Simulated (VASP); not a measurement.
# MnS (P6_3mc) in VASP: notebook

The runs below take MnS through single point, with PBE.

Everything below comes from runs of VASP 6.6.1. Logs are shortened: lines on timing, memory, paths and dates and some standing lists are left out, and cuts for length are marked.

### 1 The cell of the first run

It takes space group P6_3mc (No. 186, hexagonal). The conventional cell has a = 3.976 Å, b = 3.976 Å, c = 6.432 Å, α = 90.00°, β = 90.00°, γ = 120.00°. Within 3.2 Å of Mn (site symmetry 3m) lie 4 S at 2.41 to 2.48 Å. S (site symmetry 3m) has 4 Mn at 2.41 to 2.48 Å within 3.2 Å.

### 2 Single point, PBE

The input, INCAR:

```
  ALGO = Normal
  EDIFF = 1E-6
  ENCUT = 520
  GGA = PE
  ISIF = 2
  ISMEAR = -1
  LASPH = T
  LCHARG = F
  LREAL = F
  LWAVE = F
  NBANDS = 27
  NELM = 80
  PREC = Accurate
  SIGMA = 0.03
```

The input, KPOINTS:

```
k-points
0
Gamma
  6 6 3
```

The input, POSCAR:

```
MnS
1.0
    3.9760013000      0.0000000000      0.0000000000
   -1.9880006500      3.4433181300      0.0000000000
    0.0000000000      0.0000000000      6.4320000000
Mn S
2 2
Direct
    0.3333333300      0.6666666700      0.0000000000
    0.6666666700      0.3333333300      0.5000000000
    0.3333333300      0.6666666700      0.3850000000
    0.6666666700      0.3333333300      0.8850000000
```

Potentials or basis: VASP PAW PBE potentials, release 64 (Mn_pv, S).

Command:

```console
> cat potpaw_PBE.64/Mn_pv/POTCAR potpaw_PBE.64/S/POTCAR > POTCAR
> mpirun -np 1 vasp_std > vasp.out
```

OUTCAR:

```text
EDIFF = 1E-6
   ENCUT = 520
   GGA = PE
   ISIF = 2
   ISMEAR = -1
   LASPH = T
   LREAL = F
   NELM = 80
   PREC = Accurate

 ion  position               nearest neighbor table
   1  0.333  0.667  0.000-   4 2.41   4 2.41   4 2.41   3 2.48
   2  0.667  0.333  0.500-   3 2.41   3 2.41   3 2.41   4 2.48
   3  0.333  0.667  0.385-   2 2.41   2 2.41   2 2.41   1 2.48
   4  0.667  0.333  0.885-   1 2.41   1 2.41   1 2.41   2 2.48

  LATTYP: Found a hexagonal cell.
 ALAT       =     3.9760013000
 C/A-ratio  =     1.6177057085

  Lattice vectors:

 A1 = (   3.9760013000,   0.0000000000,   0.0000000000)
 A2 = (  -1.9880006500,   3.4433181300,   0.0000000000)
 A3 = (   0.0000000000,   0.0000000000,   6.4320000000)

Analysis of symmetry for initial positions (statically):
=====================================================================
 Subroutine PRICEL returns:
 Original cell was already a primitive cell.

 Routine SETGRP: Setting up the symmetry group for a
 hexagonal supercell.

 Subroutine GETGRP returns: Found 12 space group operations
 (whereof  6 operations were pure point group operations)
 out of a pool of 24 trial point group operations.

The static configuration has the point symmetry C_3v.
 The point group associated with its full space group is C_6v.

Analysis of symmetry for dynamics (positions and initial velocities):
=====================================================================
 Subroutine PRICEL returns:
 Original cell was already a primitive cell.

 Routine SETGRP: Setting up the symmetry group for a
 hexagonal supercell.

 Subroutine GETGRP returns: Found 12 space group operations
 (whereof  6 operations were pure point group operations)
 out of a pool of 24 trial point group operations.

The dynamic configuration has the point symmetry C_3v.
 The point group associated with its full space group is C_6v.

 Subroutine INISYM returns: Found 12 space group operations
 (whereof  6 operations are pure point group operations),
 and found     1 'primitive' translations

----------------------------------------------------------------------------------------

                                     Primitive cell

  volume of cell :      88.0582

  direct lattice vectors                    reciprocal lattice vectors
     3.976001300  0.000000000  0.000000000     0.251508972  0.145208773  0.000000000
    -1.988000650  3.443318130  0.000000000     0.000000000  0.290417546  0.000000000
     0.000000000  0.000000000  6.432000000     0.000000000  0.000000000  0.155472637

  length of vectors
     3.976001300  3.976001299  6.432000000     0.290417546  0.290417546  0.155472637

  position of ions in fractional coordinates (direct lattice)
     0.333333330  0.666666670  0.000000000
     0.666666670  0.333333330  0.500000000
     0.333333330  0.666666670  0.385000000
     0.666666670  0.333333330  0.885000000

  ion indices of the primitive-cell ions
   primitive index   ion index
                 1           1
                 2           2
                 3           3
                 4           4

----------------------------------------------------------------------------------------

 KPOINTS: k-points

Automatic generation of k-mesh.
 Grid dimensions read from file:
 generate k-points for:    6    6    3

 Generating k-lattice:

  Cartesian coordinates                     Fractional coordinates (reciprocal lattice)
     0.041918162  0.024201462  0.000000000     0.166666667  0.000000000  0.000000000
     0.000000000  0.048402924  0.000000000     0.000000000  0.166666667  0.000000000
     0.000000000  0.000000000  0.051824212     0.000000000  0.000000000  0.333333333

  Length of vectors
     0.048402924  0.048402924  0.051824212

  Shift w.r.t. Gamma in fractional coordinates (k-lattice)
     0.000000000  0.000000000  0.000000000

 Subroutine IBZKPT returns following result:
 ===========================================

 Found     14 irreducible k-points:

 Following reciprocal coordinates:
            Coordinates               Weight
  0.000000  0.000000  0.000000      1.000000
  0.166667 -0.000000  0.000000      6.000000
  0.333333  0.000000  0.000000      6.000000
  0.500000 -0.000000  0.000000      3.000000
  0.166667  0.166667  0.000000      6.000000
  0.333333  0.166667  0.000000     12.000000
  0.333333  0.333333  0.000000      2.000000
  0.000000  0.000000  0.333333      2.000000
  0.166667 -0.000000  0.333333     12.000000
  0.333333  0.000000  0.333333     12.000000
  0.500000 -0.000000  0.333333      6.000000
  0.166667  0.166667  0.333333     12.000000
  0.333333  0.166667  0.333333     24.000000
  0.333333  0.333333  0.333333      4.000000
   k-points           NKPTS =     14   k-points in BZ     NKDIM =     14   number of bands    NBANDS=     27
   number of dos      NEDOS =    301   number of ions     NIONS =      4
   total plane-waves  NPLWV =  43200
   dimension x,y,z NGX =    30 NGY =   30 NGZ =   48
   dimension x,y,z NGXF=    60 NGYF=   60 NGZF=   96
   ions per type =               2   2
   NGX,Y,Z   is equivalent  to a cutoff of  12.54, 12.54, 12.41 a.u.
   NGXF,Y,Z  is equivalent  to a cutoff of  25.09, 25.09, 24.81 a.u.
 SYSTEM =  unknown system
   PREC   = accura    normal or accurate (medium, high low for compatibility)
   ISTART =      0    job   : 0-new  1-cont  2-samecut
   ICHARG =      2    charge: 1-file 2-atom 10-const
   ISPIN  =      1    spin polarized calculation?
   LNONCOLLINEAR =      F non collinear calculations
   LSORBIT =      F    spin-orbit coupling
   LASPH  =      T    aspherical Exc in radial PAW
   ENCUT  =  520.0 eV  38.22 Ry    6.18 a.u.   7.39  7.39 11.96*2*pi/ulx,y,z
   NELM   =     80;   NELMIN=  2; NELMDL= -5     # of ELM steps
   EDIFF  = 0.1E-05   stopping-criterion for ELM
   LREAL  =      F    real-space projection
   EDIFFG = 0.1E-04   stopping-criterion for IOM
   NSW    =      0    number of steps for IOM
   IBRION =     -1    ionic relax: 0-MD 1-quasi-New 2-CG
   NFREE  =      0    steps in history (QN), initial steepest desc. (CG)
   ISIF   =      2    stress and relaxation
   ISYM   =      2    0-nonsym 1-usesym 2-fastsym
   POTIM  = 0.5000    time-step for ionic-motion
   TEBEG  =    0.0;   TEEND  =   0.0 temperature during run
   PSTRESS=    0.0 pullay stress
   NELECT =      38.0000    total number of electrons
   NUPDOWN=      -1.0000    fix difference up-down
   EMIN   =  10.00;   EMAX   =-10.00  energy-range for DOS
   EFERMI =   0.00;   METHOD = LEGACY
   ISMEAR =    -1;   SIGMA  =   0.03  broadening in eV -4-tet -1-fermi 0-gaus
   EFERMI_NEDOS =   21; number of points for ismear=-14 and -15
   IALGO  =     38    algorithm
   IMIX   =      4    mixing-type and parameters
     AMIX     =   0.40;   BMIX     =  1.00
     AMIX_MAG =   1.60;   BMIX_MAG =  1.00
  volume/ion in A,a.u.               =      22.01       148.56
  Fermi-wavevector in a.u.,A,eV,Ry     =   1.237123  2.337823 20.823345  1.530473
  Thomas-Fermi vector in A             =   2.371703
   LORBIT       =      0    0 simple, 1 ext, 2 COOP (PROOUT), +10 PAW based schemes
   GGA     = PE    functional components
   LHFCALC =     F    Hartree Fock is set to
   AEXX    =    0.0000 exact exchange contribution
   IVDW    =     0    specifies the selected vdW correction
   LEPSILON=     F    determine dielectric tensor
   LRPA    =     F    only Hartree local field effects (RPA)
 non-spin polarized calculation
  energy-cutoff  :      520.00
  volume of cell :       88.06
 maximum number of plane-waves:      2418
 NGX is ok and might be reduce to    30
   NGX = 15   NGY = 15   NGZ = 23

 number of electron      37.9999992 magnetization

 Free energy of the ion-electron system (eV)
  ---------------------------------------------------
  ext. energy  EPLUGINS =         0.00000000
  ---------------------------------------------------
  free energy    TOTEN  =       -24.79640185 eV

  energy without entropy =      -24.77299111  energy(sigma->0) =      -24.78469648

 E-fermi :   3.8187     XC(G=0):  -9.3934

 val. band max:        3.8059602408   @ k =   0.3333   0.0000   0.0000
 cond. band min:       3.8402002609   @ k =   0.3333   0.3333   0.3333
 fundamental gap:      0.0342400200
 Fermi energy:         3.8187331151

 k-point     1 :       0.0000    0.0000    0.0000
  band No.  band energies     occupation
      1     -43.9081      2.00000
      2     -43.9042      2.00000
      3     -43.8784      2.00000
      4     -43.8784      2.00000
      5     -43.8778      2.00000
      6     -43.8777      2.00000
[... 19 lines left out ...]
     26       7.6317      0.00000
     27      10.6743      0.00000

 k-point     2 :       0.1667   -0.0000    0.0000
  band No.  band energies     occupation
      1     -43.9078      2.00000
      2     -43.9043      2.00000
      3     -43.8791      2.00000
      4     -43.8786      2.00000
      5     -43.8785      2.00000
      6     -43.8779      2.00000
[... 19 lines left out ...]
     26       8.4678      0.00000
     27       9.9529      0.00000

 k-point     3 :       0.3333    0.0000    0.0000
  band No.  band energies     occupation
      1     -43.9071      2.00000
      2     -43.9048      2.00000
      3     -43.8806      2.00000
      4     -43.8801      2.00000
      5     -43.8791      2.00000
      6     -43.8782      2.00000
[... 19 lines left out ...]
     26       8.7691      0.00000
     27       9.5560      0.00000

 k-point     4 :       0.5000   -0.0000    0.0000
  band No.  band energies     occupation
      1     -43.9065      2.00000
      2     -43.9052      2.00000
      3     -43.8813      2.00000
      4     -43.8808      2.00000
      5     -43.8793      2.00000
      6     -43.8784      2.00000
[... 19 lines left out ...]
     26       8.6137      0.00000
     27       9.2706      0.00000
[... 216 lines left out ...]
      4     -43.8797      2.00000
      5     -43.8788      2.00000
      6     -43.8785      2.00000
[... 19 lines left out ...]
     26       9.2315      0.00000
     27       9.7258      0.00000

 k-point    13 :       0.3333    0.1667    0.3333
  band No.  band energies     occupation
      1     -43.9062      2.00000
      2     -43.9056      2.00000
      3     -43.8808      2.00000
      4     -43.8806      2.00000
      5     -43.8794      2.00000
      6     -43.8790      2.00000
[... 19 lines left out ...]
     26       9.2131      0.00000
     27       9.9248      0.00000

 k-point    14 :       0.3333    0.3333    0.3333
  band No.  band energies     occupation
      1     -43.9059      2.00000
      2     -43.9059      2.00000
      3     -43.8805      2.00000
      4     -43.8805      2.00000
      5     -43.8801      2.00000
      6     -43.8796      2.00000
[... 19 lines left out ...]
     26       9.4491      0.00000
     27       9.4939      0.00000

------------------------ aborting loop because EDIFF is reached ----------------------------------------

  FORCE on cell =-STRESS in cart. coord.  units (eV):
  Direction    XX          YY          ZZ          XY          YZ          ZX
  --------------------------------------------------------------------------------------
  -------------------------------------------------------------------------------------
  Total      -11.3354948    -11.3354948    -10.6528702     -0.0000000      0.0000000      0.0000000
  in kB     -206.2440189   -206.2440187   -193.8239842     -0.0000000      0.0000000      0.0000000
  external PRESSURE =    -202.1040073 kB  Pullay stress =       0.0000000 kB

 VOLUME and BASIS-vectors are now :
 -----------------------------------------------------------------------------
  energy-cutoff  :      520.00
  volume of cell :       88.06
      direct lattice vectors                 reciprocal lattice vectors
     3.976001300  0.000000000  0.000000000     0.251508972  0.145208773  0.000000000
    -1.988000650  3.443318130  0.000000000     0.000000000  0.290417546  0.000000000
     0.000000000  0.000000000  6.432000000     0.000000000  0.000000000  0.155472637

 POSITION                                       TOTAL-FORCE (eV/Angst)
 -----------------------------------------------------------------------------------
     -0.00000      2.29555      0.00000        -0.000000     -0.000000      0.165254
      1.98800      1.14777      3.21600         0.000000      0.000000      0.165254
     -0.00000      2.29555      2.47632         0.000000     -0.000000     -0.165254
      1.98800      1.14777      5.69232        -0.000000      0.000000     -0.165254
 -----------------------------------------------------------------------------------
    total drift:                               -0.000020      0.000011      0.000115

  FREE ENERGIE OF THE ION-ELECTRON SYSTEM (eV)
  ---------------------------------------------------
  free  energy   TOTEN  =       -24.7964018473 eV

  energy  without entropy=      -24.7729911053  energy(sigma->0) =      -24.78469648
```

Wall time 26 s (1 thread of Intel Xeon 6975P-C (Granite Rapids), shared host); peak memory 0.2 GiB.

What came out:

```
Free energy            : -24.7964 eV
Pressure               : -20.2 GPa
Largest force          : 0.165 eV/Å
Band gap on the k mesh : zero (band 19 reaches 4.14 eV, above the bottom of band 20 at 3.63 eV)
```

Forces in eV/Å, atoms in the order of the input:
```
Mn   0.000  0.000  0.165
Mn   0.000  0.000  0.165
S    0.000  0.000 -0.165
S    0.000  0.000 -0.165
```

Caveat: the run has no spin polarisation; semilocal functionals often make such compounds metallic where correlation or magnetic order opens a gap, which also shifts bond lengths. Spin polarisation is off, so any magnetic state and its effect on volume and gap are missing.

### 3 Single point, PBE, collinear spin, ferromagnetic start

The input, INCAR:

```
ALGO = Normal
EDIFF = 1E-6
ENCUT = 520
GGA = PE
ISIF = 2
ISMEAR = -1
ISPIN = 2
LASPH = True
LCHARG = False
LMAXMIX = 4
LORBIT = 11
LREAL = False
LWAVE = False
MAGMOM = 4.5 4.5 0 0
NBANDS = 31
NELM = 150
PREC = Accurate
SIGMA = 0.03
```

KPOINTS is that of step 2.

POSCAR is that of step 2.

Potentials or basis: VASP PAW PBE potentials, release 64 (Mn_pv, S).

Command:

```console
> cat potpaw_PBE.64/Mn_pv/POTCAR potpaw_PBE.64/S/POTCAR > POTCAR
> mpirun -np 1 vasp_std > vasp.out
```

It took 59 s on 1 thread of Intel Xeon 6975P-C (Granite Rapids), shared host; peak memory 0.25 GiB.

Results (log left out):

* Free energy: -28.1801 eV
* Pressure: 1.4 GPa
* Largest force: 0.190 eV/Å
* Net moment: 9.94 μB per cell
* Site moments: Mn +4.36; S +0.10 μB
* Valence electrons inside the program's atomic spheres: Mn 11.37; S 3.77

Forces on the atoms (eV/Å):
```
Mn   0.000  0.000  0.190
Mn   0.000  0.000  0.190
S    0.000  0.000 -0.190
S    0.000  0.000 -0.190
```

Stress tensor (GPa, compression positive):
```
2.01 0.00 0.00
0.00 2.01 0.00
0.00 0.00 0.13
```

Levels at points of the mesh, in eV from the Fermi level:
Spin up:
```csv
k point,band 21,band 22,band 23,band 24,band 25,band 26,band 27,band 28
"(0.00, 0.00, 0.00)",-0.73,-0.05,0.19,0.19,1.00,2.58,5.67,5.67
"(0.50, 0.00, 0.00)",-2.49,-2.22,-1.24,-0.95,3.42,3.57,4.26,6.26
```
Spin down:
| k point | band 12 | band 13 | band 14 | band 15 | band 16 | band 17 |
| --- | --- | --- | --- | --- | --- | --- |
| (0.00, 0.00, 0.00) | -3.37 | -3.37 | -3.16 | 0.55 | 0.55 | 0.99 |
| (0.50, 0.00, 0.00) | -3.46 | -3.36 | -3.25 | 0.06 | 0.41 | 0.66 |

Caveat: semilocal functionals often make such compounds metallic where correlation or magnetic order opens a gap, which also shifts bond lengths; only a ferromagnetic start was run, and an antiferromagnetic order may lie lower in energy. With open d or f shells a metallic result of PBE can be an artefact of self-interaction; +U or a hybrid may open a gap.

### 4 Single point, PBE, collinear spin, ferromagnetic start

The input, INCAR:

```
  PREC = Accurate
  ENCUT = 520
  EDIFF = 1E-6
  ISMEAR = -1
  SIGMA = 0.03
  LREAL = False
  LASPH = True
  NELM = 150
  ALGO = Normal
  ISIF = 2
  LWAVE = False
  LCHARG = False
  ISPIN = 2
  MAGMOM = 4.59 4.59 0.15 0.15
  LORBIT = 11
  LMAXMIX = 4
  GGA = PE
  NBANDS = 31
```

The input, KPOINTS:

```
Automatic mesh
0
Gamma
  6 6 3
```

POSCAR is that of step 3.

Command:

```console
> cat potpaw_PBE.64/Mn_pv/POTCAR potpaw_PBE.64/S/POTCAR > POTCAR
> mpirun -np 1 vasp_std > vasp.out
```

It took 58 s on 1 thread of Intel Xeon 6975P-C (Granite Rapids), shared host; peak memory 0.25 GiB.

It converged, with:

| Quantity | Value |
| --- | --- |
| Free energy | -28.1801 eV |
| Pressure | 1.4 GPa |
| Largest force | 0.190 eV/Å |
| Net moment | 9.94 μB per cell |
| Site moments | Mn +4.36; S +0.10 μB |
| Valence electrons inside the program's atomic spheres | Mn 11.37; S 3.77 |

Forces in eV/Å, atoms in the order of the input:
```
Mn   0.000  0.000  0.190
Mn   0.000  0.000  0.190
S    0.000  0.000 -0.190
S    0.000  0.000 -0.190
```

Stress tensor (GPa, compression positive):
```
2.01 0.00 0.00
0.00 2.01 0.00
0.00 0.00 0.13
```

Levels at points of the mesh, in eV from the Fermi level:
Spin up:
```tsv
k point	band 21	band 22	band 23	band 24	band 25	band 26	band 27	band 28
(0.00, 0.00, 0.00)	-0.73	-0.05	0.19	0.19	1.00	2.58	5.67	5.67
(0.50, 0.00, 0.00)	-2.49	-2.22	-1.24	-0.95	3.42	3.57	4.26	6.26
```
Spin down:
| k point | band 12 | band 13 | band 14 | band 15 | band 16 | band 17 |
| --- | --- | --- | --- | --- | --- | --- |
| (0.00, 0.00, 0.00) | -3.37 | -3.37 | -3.16 | 0.55 | 0.55 | 0.99 |
| (0.50, 0.00, 0.00) | -3.46 | -3.36 | -3.25 | 0.06 | 0.41 | 0.66 |

Caveat: semilocal functionals often make such compounds metallic where correlation or magnetic order opens a gap, which also shifts bond lengths; only a ferromagnetic start was run, and an antiferromagnetic order may lie lower in energy. With open d or f shells a metallic result of PBE can be an artefact of self-interaction; +U or a hybrid may open a gap.

(Part 1 of 2 ends here.)
